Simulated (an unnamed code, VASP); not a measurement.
# Cu: VASP beside the unnamed code

```xyz
1
Lattice="-1.3560 1.3560 1.3914 1.3560 -1.3560 1.3914 1.3560 1.3560 -1.3914" Properties=species:S:1:pos:R:3 pbc="T T T"
Cu    0.0000    0.0000    0.0000
```

Alike in both runs: task single point; functional LDA; k mesh 22 × 22 × 22; occupations gaussian, width 0.15 eV; no spin polarisation.

```csv
,VASP,unnamed code
version,VASP 6.6.1,unnamed code
potentials or method,"VASP PAW LDA potentials, release 64 (Cu)","scalar-relativistic, plane waves, PAW"
plane-wave cutoff (eV),520,520
valence electrons in the cell,11,19
```

|  | VASP | unnamed code | unnamed code less VASP |
| --- | --- | --- | --- |
| gap on the k mesh at the Fermi level (eV) | none | none | - |
| pressure (GPa) | 15.3 | 14.3 | -1.02 |
| traceless stress, the component that is largest in VASP (GPa) | 0.30 | 0.28 | -0.023 |

The unnamed code warns that its potentials were made for another functional, while VASP's fit it. LDA's correlation is that of Perdew and Zunger in VASP and of Perdew and Wang (1992) in the unnamed code. A gap of «none» marks a metal or a gap that the smearing closes. VASP's potentials hold 11 valence electrons a cell and the unnamed code's 19, so a difference there can come from the potentials and not from the codes.

Run times:

- unnamed code: 3.1 s of wall time on 1 thread of an AMD EPYC 9R45 (Zen 5), started by `dft run input.yaml --threads 1 --pin off --max-ram 2048MiB --backend cpu --events-out ev --progress --plain --runs-dir out`.

Each run was timed once on a host shared with other jobs, which can slow it. A time includes anything else that the run computed. The unnamed code was a development build. These times show the scale of the cost.
